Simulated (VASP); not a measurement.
The system is HCl.

```
CELL_PARAMETERS angstrom
0.00000 2.73750 2.73750
2.73750 0.00000 2.73750
2.73750 2.73750 0.00000
ATOMIC_POSITIONS crystal
H 0.00000 0.00000 0.00000
Cl 0.50000 0.50000 0.50000
```

```yaml
Program: VASP 6.6.1
Task: relaxation of cell and atoms
Functional: PBEsol
Potentials_or_basis: VASP PAW PBE potentials, release 64 (H, Cl)
Cutoff: 500 eV
k_mesh: 6 × 6 × 6
Occupations: gaussian, width 0.1 eV
Spin: no spin polarisation
```

At the start: pressure -10.4 GPa; volume 20.51 Å³/atom.

Problem. Where does the relaxation end?

Solution. Over 7 steps the energy falls by 548.4 meV/atom and the volume is 11.07 Å³/atom (-46.0 %); space group Fm-3m (No. 225, to 0.1 Å) before and after.

Step by step:
| step | energy change (eV) | largest force (eV/Å) | pressure (GPa) | volume (Å³) |
| --- | --- | --- | --- | --- |
| 1 | 0.0000 | 0.0000 | -10.40 | 41.03 |
| 2 | -0.5056 | 0.0000 | -11.21 | 33.62 |
| 3 | -0.6777 | 0.0000 | 31.09 | 16.84 |
| 4 | -1.0053 | 0.0000 | -7.29 | 25.66 |
| 5 | -1.0758 | 0.0000 | 5.11 | 20.74 |
| 6 | -1.0960 | 0.0000 | -0.90 | 22.44 |
| 7 | -1.0969 | 0.0000 | -0.01 | 22.14 |

Final structure:
```
H Cl
1.0
     0.00000    2.22866    2.22866
     2.22866    0.00000    2.22866
     2.22866    2.22866    0.00000
H Cl
1 1
Cartesian
  0.0000 0.0000 0.0000
  2.2287 2.2287 2.2287
```

Caveat: the volume moved by over 15 % at a fixed basis, so the end points are rough; the PAW data sets were made with another functional, which shifts forces and pressure a little.

Run time: the PBEsol cell relaxation behind this (2 atoms in its input) took 40 s on one MPI rank of Intel Xeon 8481C. Command: `mpirun -np 1 vasp_std > vasp.out`. The host was shared with other jobs.
